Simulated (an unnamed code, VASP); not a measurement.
# LuAlN2 in VASP and in the unnamed code

```
CELL_PARAMETERS angstrom
3.23310 0.00000 0.00000
0.00000 3.23310 0.00000
0.00000 0.00000 4.56613
ATOMIC_POSITIONS crystal
Al 0.00000 0.00000 0.00000
N 0.00000 0.00000 0.50000
N 0.50000 0.50000 0.00000
Lu 0.50000 0.50000 0.50000
```

Alike in both runs: task single point; functional r2SCAN; k mesh 6 × 6 × 6; no spin polarisation.

|  | VASP | unnamed code |
| --- | --- | --- |
| version | VASP 6.6.1 | unnamed code |
| potentials or method | VASP PAW PBE potentials, release 64 (Al, N, Lu) | plane waves, PAW |
| plane-wave cutoff (eV) | 520 | 500 |
| occupations | gaussian, width 0.01 eV | fixed |
| valence electrons in the cell | 38 | 38 |

VASP gave:

- gap on the k mesh at the Fermi level (eV): 0.75
- pressure (GPa): -9.7

Which values does the unnamed code return?

gap on the k mesh at the Fermi level (eV): 0.72; pressure (GPa): -10.6.

VASP's potentials were made for PBE, not for r2SCAN.

Spin-orbit coupling is off throughout.

Cost of the runs:

|  | VASP | unnamed code |
| --- | --- | --- |
| wall time | not given | 4.4 s |
| run on | 1 core | 2 threads |
| processor | Intel Xeon 8259CL | Arm Neoverse V1 |
| launch command | `mpirun -np 1 vasp_std > vasp.out` | `dft run input.yaml --threads 2 --pin off --max-ram 2764MiB --backend cpu --events-out ev --progress --plain --runs-dir out` |

Each run was timed once on a host shared with other jobs, which can slow it. A time includes anything else that the run computed. The unnamed code was a development build.
